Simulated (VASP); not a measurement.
MnCo2N2: single point with PBE

Crystal: MnCo2N2.

```
CELL_PARAMETERS angstrom
2.78739 0.00000 0.00000
-1.39370 2.41395 0.00000
0.00000 0.00000 6.51279
ATOMIC_POSITIONS crystal
Mn 0.00000 0.00000 0.50000
Co 0.66667 0.33333 0.15957
Co 0.33333 0.66667 0.84043
N 0.66667 0.33333 0.69066
N 0.33333 0.66667 0.30934
```

```json
{"Program": "VASP 6.6.1", "Task": "single point", "Functional": "PBE", "Potentials or basis": "VASP PAW PBE potentials, release 64 (Mn_pv, Co, N)", "Cutoff": "520 eV", "k mesh": "12 × 12 × 6", "Occupations": "gaussian, width 0.1 eV", "Spin": "no spin polarisation"}
```

```json
{"Pressure": "0.6 GPa", "Largest force": "0.029 eV/Å", "Band gap on the k mesh": "zero (an odd number of electrons rules out a gap without spin polarisation)"}
```

Forces in eV/Å, atoms in the order of the input:
```
Mn   0.000  0.000  0.000
Co   0.000  0.000 -0.029
Co   0.000  0.000  0.029
N    0.000  0.000  0.005
N    0.000  0.000 -0.005
```

Stress tensor (GPa, compression positive):
```
0.70 0.00 0.00
0.00 0.70 0.00
0.00 0.00 0.25
```

Levels at points of the mesh, in eV from the Fermi level:
| k point | band 17 | band 18 | band 19 | band 20 | band 21 | band 22 | band 23 | band 24 | band 25 | band 26 |
| --- | --- | --- | --- | --- | --- | --- | --- | --- | --- | --- |
| (0.00, 0.00, 0.00) | -1.32 | -1.14 | -1.14 | -0.68 | -0.68 | -0.20 | 0.82 | 1.22 | 1.22 | 3.25 |
| (0.50, 0.00, 0.00) | -0.86 | -0.59 | -0.37 | -0.29 | -0.15 | 0.20 | 0.21 | 0.57 | 2.46 | 2.96 |
| (0.00, 0.00, 0.50) | -1.89 | -1.34 | -1.34 | -0.42 | -0.42 | 0.38 | 0.75 | 1.46 | 1.46 | 3.16 |
| (0.50, 0.00, 0.50) | -0.91 | -0.68 | -0.40 | -0.35 | -0.06 | 0.18 | 0.67 | 1.07 | 2.52 | 2.54 |

It took 53 s on 1 thread of Intel(R) Xeon(R) 6975P-C (Granite Rapids) (shared host), peak memory 0.25 GiB.

Caveat: the run has no spin polarisation. With open d or f shells a metallic result of PBE can be an artefact of self-interaction; +U or a hybrid may open a gap.
